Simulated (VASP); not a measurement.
Here is a VASP 6.6.1 calculation.

INCAR

```
PREC = Accurate
ENCUT = 520
EDIFF = 1E-6
ISMEAR = -1
SIGMA = 0.05
LREAL = Auto
LASPH = T
NELM = 60
ALGO = Normal
ISIF = 2
LWAVE = F
LCHARG = F
GGA = PS
NBANDS = 86
```

The input KPOINTS:

```
Automatic mesh
0
Gamma
  6 4 1
```

File POSCAR:

```
AgCl
1.0
    2.7238740000     -2.7238740000      0.0000000000
    0.0000000000      0.0000000000      5.4477490000
  -18.7259490000    -18.7259490000      0.0000000000
Cl Ag
8 8
Direct
    0.4984460000      0.9994980000      0.7565260000
    0.4992080000      0.0018640000      0.4660940000
    0.5012310000      0.0014680000      0.6116980000
    0.5001730000      0.0011400000      0.3212740000
    0.9991920000      0.5020590000      0.5337660000
    0.9996860000      0.4969290000      0.2433300000
    0.9999660000      0.5010610000      0.6786270000
    0.0008910000      0.5012380000      0.3881630000
    0.0004740000      0.0019720000      0.5399970000
    0.0001910000      0.9932830000      0.2549620000
    0.9992120000      0.0008570000      0.6880870000
    0.9992520000      0.0011890000      0.3952210000
    0.4998060000      0.4980450000      0.7449290000
    0.4999690000      0.5018490000      0.4598400000
    0.4987030000      0.5013660000      0.6046440000
    0.5004710000      0.5008700000      0.3117540000
```

Potentials or basis: VASP PAW PBE potentials, release 64 (Cl, Ag).

Run with:

```bash
$ cat potpaw_PBE.64/Cl/POTCAR potpaw_PBE.64/Ag/POTCAR > POTCAR
$ mpirun -np 1 vasp_std > vasp.out
```

What does it give for the band gap on the k mesh?

0.83 eV (least direct gap 0.84 eV).

Predict the largest force.

0.018 eV/Å.

Forces in eV/Å, atoms in the order of the input:
```
Cl  -0.004 -0.007  0.000
Cl   0.001  0.001  0.000
Cl   0.012  0.013  0.000
Cl  -0.005 -0.004  0.004
Cl  -0.003  0.000 -0.003
Cl   0.009  0.004  0.001
Cl   0.004  0.008  0.002
Cl  -0.012 -0.011  0.003
Ag  -0.006 -0.007  0.001
Ag   0.001  0.001 -0.005
Ag  -0.003 -0.002 -0.001
Ag  -0.002 -0.004  0.000
Ag  -0.002 -0.001 -0.003
Ag   0.007  0.006  0.001
Ag   0.005 -0.001  0.001
Ag  -0.004  0.003 -0.002
```

Caveat: there is no dipole correction, which matters where the two faces differ; the PAW data sets were made with another functional, which shifts forces and pressure a little.

The PBEsol single point behind this (16 atoms in its input) took 26 min of wall time on one MPI rank of AMD EPYC (Zen 3). The host was shared with other jobs.
